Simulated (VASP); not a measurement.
# Al in VASP: single point with PBE+D3(BJ)

Aim: the single point of Al with PBE+D3(BJ).

All numbers are computed with VASP 6.6.1; they aren't measurements. Logs are shortened: lines on timing, memory, paths and dates and some standing lists are left out, and cuts for length are marked.

**1. The cell of the first run**

The cell holds a slab with vacuum, 4 atoms: a = 2.974 Å, b = 2.974 Å, c = 27.959 Å, α = 90.00°, β = 90.00°, γ = 120.00°.

**2. Single point, PBE+D3(BJ)**

The input, INCAR:

```
SYSTEM = Al
PREC     = Accurate       ! precision mode
ENCUT    = 400            ! plane-wave cutoff, eV
EDIFF    = 1E-6           ! SCF threshold, eV
ISMEAR   = 1              ! smearing method
SIGMA    = 0.1            ! smearing width, eV
LREAL    = .FALSE.        ! projectors in reciprocal space
LASPH    = .TRUE.         ! aspherical terms in the spheres
NELM     = 120            ! most SCF steps
ALGO     = Normal         ! electronic algorithm
ISIF     = 2              ! what is computed and relaxed
LWAVE    = .FALSE.        ! write WAVECAR
LCHARG   = .FALSE.        ! write CHGCAR
LDIPOL   = .TRUE.       
IDIPOL   = 3            
DIPOL    = 0.5 0.5 0.665
GGA      = PE             ! functional
IVDW     = 12             ! dispersion correction
NBANDS   = 14             ! bands
GGA_COMPAT= .FALSE.      
NELMDL   = -8
```

The input, KPOINTS:

```
regular mesh
0
G
  15 15 1
  0 0 0
```

The input, POSCAR:

```
Al
1.0
    2.9737103890      0.0000000288      0.0000000000
   -1.4868552195      2.5753087260      0.0000000000
    0.0000000000      0.0000000000     27.9587933785
Al
4
Direct
    0.3333333333      0.6666666667      0.5483212934
    0.0000000000      0.0000000000      0.6256267775
    0.6666666667      0.3333333333      0.7032668930
    0.3333333333      0.6666666667      0.7823019748
```

Potentials or basis: VASP PAW PBE potentials, release 64 (Al).

On the command line:

```bash
$ cat potpaw_PBE.64/Al/POTCAR > POTCAR
$ mpirun -np 1 vasp_std > vasp.out
```

OUTCAR:

```text
SYSTEM = Al
   PREC = Accurate
   ENCUT = 400
   EDIFF = 1E-6
   ISMEAR = 1
   LREAL = .FALSE.
   LASPH = .TRUE.
   NELM = 120
   ISIF = 2
   GGA = PE
   IVDW = 12
   NELMDL = -8
 IVDW          = 12

 ion  position               nearest neighbor table
   1  0.333  0.667  0.548-   2 2.76   2 2.76   2 2.76
   2  0.000  0.000  0.626-   1 2.76   1 2.76   1 2.76   3 2.77   3 2.77   3 2.77
   3  0.667  0.333  0.703-   2 2.77   2 2.77   2 2.77   4 2.80   4 2.80   4 2.80
   4  0.333  0.667  0.782-   3 2.80   3 2.80   3 2.80

  LATTYP: Found a hexagonal cell.
 ALAT       =     2.9737103890
 C/A-ratio  =     9.4019893403

  Lattice vectors:

 A1 = (   2.9737103890,   0.0000000288,   0.0000000000)
 A2 = (  -1.4868552195,   2.5753087260,   0.0000000000)
 A3 = (   0.0000000000,   0.0000000000,  27.9587933785)

Analysis of symmetry for initial positions (statically):
=====================================================================
 Subroutine PRICEL returns:
 Original cell was already a primitive cell.

 Routine SETGRP: Setting up the symmetry group for a
 hexagonal supercell.

 Subroutine GETGRP returns: Found  6 space group operations
 (whereof  6 operations were pure point group operations)
 out of a pool of 24 trial point group operations.

The static configuration has the point symmetry C_3v.

Analysis of symmetry for dynamics (positions and initial velocities):
=====================================================================
 Subroutine PRICEL returns:
 Original cell was already a primitive cell.

 Routine SETGRP: Setting up the symmetry group for a
 hexagonal supercell.

 Subroutine GETGRP returns: Found  6 space group operations
 (whereof  6 operations were pure point group operations)
 out of a pool of 24 trial point group operations.

The dynamic configuration has the point symmetry C_3v.

 Subroutine INISYM returns: Found  6 space group operations
 (whereof  6 operations are pure point group operations),
 and found     1 'primitive' translations

----------------------------------------------------------------------------------------

                                     Primitive cell

  volume of cell :     214.1147

  direct lattice vectors                    reciprocal lattice vectors
     2.973710389  0.000000029  0.000000000     0.336280224  0.194151482  0.000000000
    -1.486855219  2.575308726  0.000000000    -0.000000004  0.388302957  0.000000000
     0.000000000  0.000000000 27.958793379     0.000000000  0.000000000  0.035766923

  length of vectors
     2.973710389  2.973710389 27.958793379     0.388302957  0.388302957  0.035766923

[... 107 lines left out ...]
  Thomas-Fermi vector in A             =   1.687772
   LORBIT       =      0    0 simple, 1 ext, 2 COOP (PROOUT), +10 PAW based schemes
   GGA     = PE    functional components
   LHFCALC =     F    Hartree Fock is set to
   AEXX    =    0.0000 exact exchange contribution
   IVDW    =    12    specifies the selected vdW correction
   LEPSILON=     F    determine dielectric tensor
   LRPA    =     F    only Hartree local field effects (RPA)
 non-spin polarized calculation
 Methfessel and Paxton  Order N= 1 SIGMA  =   0.10
  energy-cutoff  :      400.00
  volume of cell :      214.11
 maximum number of plane-waves:      3951
 NGX is ok and might be reduce to    20

 dipolmoment           0.000000      0.000000      0.000243 electrons x Angstroem

 number of electron      12.0000000 magnetization

 dipolmoment           0.000000      0.000000     -0.000957 electrons x Angstroem

 Free energy of the ion-electron system (eV)
  ---------------------------------------------------
  ext. energy  EPLUGINS =         0.00000000
  ---------------------------------------------------
  free energy    TOTEN  =       -14.04214287 eV

  energy without entropy =      -14.04041379  energy(sigma->0) =      -14.04156651

 E-fermi :  -0.3483     XC(G=0):  -3.8597

 val. band max:       -0.3516003479   @ k =   0.4000   0.1333   0.0000
 cond. band min:      -0.3367679650   @ k =   0.3333   0.2000   0.0000
 fundamental gap:      0.0148323828
 Fermi energy:        -0.3482625384

 k-point     1 :       0.0000    0.0000    0.0000
  band No.  band energies     occupation
      1     -10.9499      2.00000
      2      -9.7381      2.00000
      3      -7.8890      2.00000
      4      -5.3273      2.00000
      5      -3.0221      2.00000
      6       0.1862     -0.00000
      7       2.5147      0.00000
      8       3.5593      0.00000
      9       3.7674      0.00000
     10       4.6039      0.00000
     11       4.6799      0.00000
     12       6.1910      0.00000
     13       6.2885      0.00000
     14       8.3146      0.00000
[... 377 lines left out ...]
      1      -4.8582      2.00000
      2      -4.8434      2.00000
      3      -3.7483      2.00000
      4      -3.6521      2.00000
      5      -2.0990      2.00000
      6      -1.6049      2.00000
      7      -0.6909      2.00001
      8       0.1798     -0.00000
      9       0.9498     -0.00000
     10       0.9814     -0.00000
     11       2.3105      0.00000
     12       2.7398      0.00000
     13       3.1962      0.00000
     14       4.8382      0.00000

 [... further k-points ...]

------------------------ aborting loop because EDIFF is reached ----------------------------------------

 vacuum level on the upper side and lower side of the slab       (xc-potential included)        -0.210        -0.188

 Edisp (eV)   -0.97851

 E8    (eV) :    -0.4540

  FORCE on cell =-STRESS in cart. coord.  units (eV):
  Direction    XX          YY          ZZ          XY          YZ          ZX
  --------------------------------------------------------------------------------------
  -------------------------------------------------------------------------------------
  Total      -3.42044    -3.42044     1.08152     0.00000     0.00000    -0.00000
  in kB     -25.59449   -25.59449     8.09281     0.00000     0.00000    -0.00000
  external pressure =      -14.37 kB  Pullay stress =        0.00 kB

 VOLUME and BASIS-vectors are now :
 -----------------------------------------------------------------------------
  energy-cutoff  :      400.00
  volume of cell :      214.11
      direct lattice vectors                 reciprocal lattice vectors
     2.973710389  0.000000029  0.000000000     0.336280224  0.194151482  0.000000000
    -1.486855219  2.575308726  0.000000000    -0.000000004  0.388302957  0.000000000
     0.000000000  0.000000000 27.958793379     0.000000000  0.000000000  0.035766923

 POSITION                                       TOTAL-FORCE (eV/Angst)
 -----------------------------------------------------------------------------------
     -0.00000      1.71687     15.33040         0.000000     -0.000000     -0.281866
      0.00000      0.00000     17.49177         0.000000      0.000000      0.163938
      1.48686      0.85844     19.66249        -0.000000      0.000000      0.014820
     -0.00000      1.71687     21.87222        -0.000000     -0.000000      0.103107
 -----------------------------------------------------------------------------------
    total drift:                                0.000000     -0.000000     -0.000029

  FREE ENERGIE OF THE ION-ELECTRON SYSTEM (eV)
  ---------------------------------------------------
  free  energy   TOTEN  =       -15.0206507404 eV

  energy  without entropy=      -15.0189216664  energy(sigma->0) =      -15.02007438

 vacuum level on the upper side and lower side of the slab         3.587         3.608
```

Wall time 94 s (1 thread of Intel Xeon 8481C, shared host); peak memory 0.28 GiB.

What came out:

```
Free energy                : -15.0207 eV
Largest force              : 0.282 eV/Å
Band gap on the k mesh     : zero (bands 6 and 7 overlap by 2.27 eV)
Dispersion energy per atom : -0.245 eV
```

Forces on the atoms (eV/Å):
```
Al   0.000  0.000 -0.282
Al   0.000  0.000  0.164
Al   0.000  0.000  0.015
Al   0.000  0.000  0.103
```
